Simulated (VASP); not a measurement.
Input of a VASP 6.6.1 run:

INCAR

```
ALGO = Normal ; EDIFF = 1E-6
ENCUT = 520 ; GGA = PE
ISIF = 2 ; ISMEAR = 0
LASPH = True ; LCHARG = False
LREAL = Auto ; LWAVE = False
NBANDS = 128 ; NELM = 80
PREC = Accurate ; SIGMA = 0.15
```

The input KPOINTS:

```
k-points
0
Gamma
  3 3 1
```

Contents of POSCAR:

```
Mo16P
1.0
    6.3000000000      0.0000000000      0.0000000000
    0.0000000000      6.3000000000      0.0000000000
    0.0000000000      0.0000000000     15.7250000000
Mo P
16 1
Direct
    0.2500000000      0.2500000000      0.0635930000
    0.7500000000      0.2500000000      0.0635930000
    0.2500000000      0.7500000000      0.0635930000
    0.7500000000      0.7500000000      0.0635930000
    0.0012017737      0.0013668713      0.1501163040
    0.4987491570      0.0013411599      0.1501072161
    0.0012738518      0.4988181689      0.1501488455
    0.4986713404      0.4988382680      0.1501388602
    0.2499422905      0.2501990021      0.2586596955
    0.7499425818      0.2501682655      0.2589647639
    0.2499500141      0.7501984503      0.2589653494
    0.7499625971      0.7501294051      0.2548276325
   -0.0012208960     -0.0008006799      0.3473834157
    0.5010447175     -0.0008127835      0.3473739292
   -0.0011579484      0.5013874686      0.3474171065
    0.5009910754      0.5014086705      0.3474066665
    0.7499030301      0.7503339386      0.4181013814
```

Potentials or basis: VASP PAW PBE potentials, release 64 (Mo_sv, P).

The run is started by

```sh
$ cat potpaw_PBE.64/Mo_sv/POTCAR potpaw_PBE.64/P/POTCAR > POTCAR
$ mpirun -np 1 vasp_std > vasp.out
```

Question: Estimate the largest force.

Answer: 0.233 eV/Å.

Question: What does it give for the band gap on the k mesh?

Answer: Zero (an odd number of electrons rules out a gap without spin polarisation).

Forces in eV/Å, atoms in the order of the input:
```
Mo  -0.001  0.003 -0.233
Mo   0.000  0.003  0.065
Mo  -0.001  0.000  0.065
Mo   0.000  0.000 -0.066
Mo   0.004  0.000  0.019
Mo  -0.004  0.002  0.021
Mo  -0.003  0.000  0.013
Mo   0.003 -0.001  0.015
Mo   0.000  0.000 -0.003
Mo   0.000  0.001 -0.011
Mo   0.000 -0.001 -0.011
Mo  -0.001  0.003 -0.025
Mo   0.006  0.003  0.036
Mo  -0.005  0.003  0.037
Mo   0.003 -0.005  0.034
Mo  -0.003 -0.006  0.035
P    0.000 -0.003  0.010
```

Caveat: there is no dipole correction, which matters where the two faces differ.

The PBE single point behind this (17 atoms in its input) took 15 min of wall time on one MPI rank of Intel Xeon 6975P-C (Granite Rapids). The host was shared with other jobs, which can slow a run.
